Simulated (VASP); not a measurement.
Set up this calculation in VASP 6.6.1, as the native input.

```
Task                   : single point
Functional             : PBE
Potentials or basis    : VASP PAW PBE potentials, release 64 (Ba_sv, Br, I)
Cutoff                 : 400 eV
k mesh                 : 6 × 6 × 1
Occupations            : gaussian, width 0.01 eV
Spin                   : no spin polarisation
Dipole correction      : yes
Further INCAR settings : ALGO = Normal; EDIFF = 1e-06; NBANDS = 19; NELMDL = -8
```

The structure of BaIBr lies in POSCAR:

```
BaIBr
1.0
    5.0504114418      0.0000000000      0.0000000000
   -2.5252057209      4.3737846081      0.0000000000
    0.0000000000      0.0000000000     31.8808942312
Ba Br I
1 1 1
Direct
    0.0000000000      0.0000000000      0.2865099079
    0.3333333333      0.6666666667      0.3321510037
    0.6666666667      0.3333333333      0.2282413052
```

The input as run:

INCAR

```
PREC     = Accurate       # precision mode
ENCUT    = 400            # plane-wave cutoff, eV
EDIFF    = 1E-6           # SCF threshold, eV
ISMEAR   = 0              # smearing method
SIGMA    = 0.01           # smearing width, eV
LREAL    = False          # projectors in reciprocal space
LASPH    = True           # aspherical terms in the spheres
NELM     = 120            # most SCF steps
ALGO     = Normal         # electronic algorithm
ISIF     = 2              # what is computed and relaxed
LWAVE    = False          # write WAVECAR
LCHARG   = False          # write CHGCAR
LDIPOL   = True         
IDIPOL   = 3            
DIPOL    = 0.5 0.5 0.282
GGA      = PE             # functional
NBANDS   = 19             # bands
GGA_COMPAT= False        
NELMDL   = -8
```

KPOINTS

```
regular mesh
0
Gamma
  6 6 1
```

Potentials or basis: VASP PAW PBE potentials, release 64 (Ba_sv, Br, I).

The run is started by

```bash
$ cat potpaw_PBE.64/Ba_sv/POTCAR potpaw_PBE.64/Br/POTCAR potpaw_PBE.64/I/POTCAR > POTCAR
$ mpirun -np 1 vasp_std > vasp.out
```

It gave:

```json
{
  "Largest force": "0.079 eV/Å",
  "Band gap on the k mesh": "4.48 eV (least direct gap 4.58 eV)"
}
```

Caveat: spin-orbit coupling is left out, which moves the levels of the heavy elements.

Run time: 2.2 min on 1 thread of Intel Xeon 8481C, on a shared host, peak memory 0.62 GiB.
